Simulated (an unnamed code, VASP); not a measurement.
Two plane-wave programs on YCuBP

```
Y Cu B P
1.0
     3.74681    0.00000    0.00000
     0.00000    3.74681    0.00000
     0.00000    0.00000    5.25443
Y Cu B P
1 1 1 1
Direct
  0.00000 0.00000 0.50000
  0.00000 0.00000 0.00000
  0.50000 0.50000 0.00000
  0.50000 0.50000 0.50000
```

Alike in both runs: task single point; functional PBE; k mesh 12 × 12 × 10; occupations gaussian, width 0.1 eV; no spin polarisation.

|  | VASP | unnamed code |
| --- | --- | --- |
| version | VASP 6.6.1 | unnamed code |
| potentials or method | VASP PAW PBE potentials, release 64 (Y_sv, Cu, B, P) | scalar-relativistic, plane waves, PAW |
| plane-wave cutoff (eV) | 520 | 420 |
| valence electrons in the cell | 30 | 38 |

VASP gave:

| Item | Value |
| --- | --- |
| gap on the k mesh at the Fermi level (eV) | none |
| pressure (GPa) | 0.0 |
| traceless stress, the component that is largest in VASP (GPa) | 0.05 |

Which values does the unnamed code return?

gap on the k mesh at the Fermi level (eV): none; pressure (GPa): 0.0; traceless stress, the component that is largest in VASP (GPa): 0.00.

A gap of «none» marks a metal or a gap that the smearing closes. VASP's potentials hold 30 valence electrons a cell and the unnamed code's 38, so a difference there can come from the potentials and not from the codes.

Cost of the runs:

|  | VASP | unnamed code |
| --- | --- | --- |
| wall time | not given | 69 s |
| run on | 1 core | 1 thread |
| processor | virtual AMD Turin | Arm Neoverse V1 |
| launch command | `mpirun -np 1 vasp_std > vasp.out` | `dft run input.yaml --threads 1 --pin off --max-ram 2048MiB --backend cpu --events-out ev --progress --plain --runs-dir out` |

Each time is that of a single run on a host shared with other jobs, which can slow it. A run may also have computed things that aren't shown. The unnamed code was a development build.
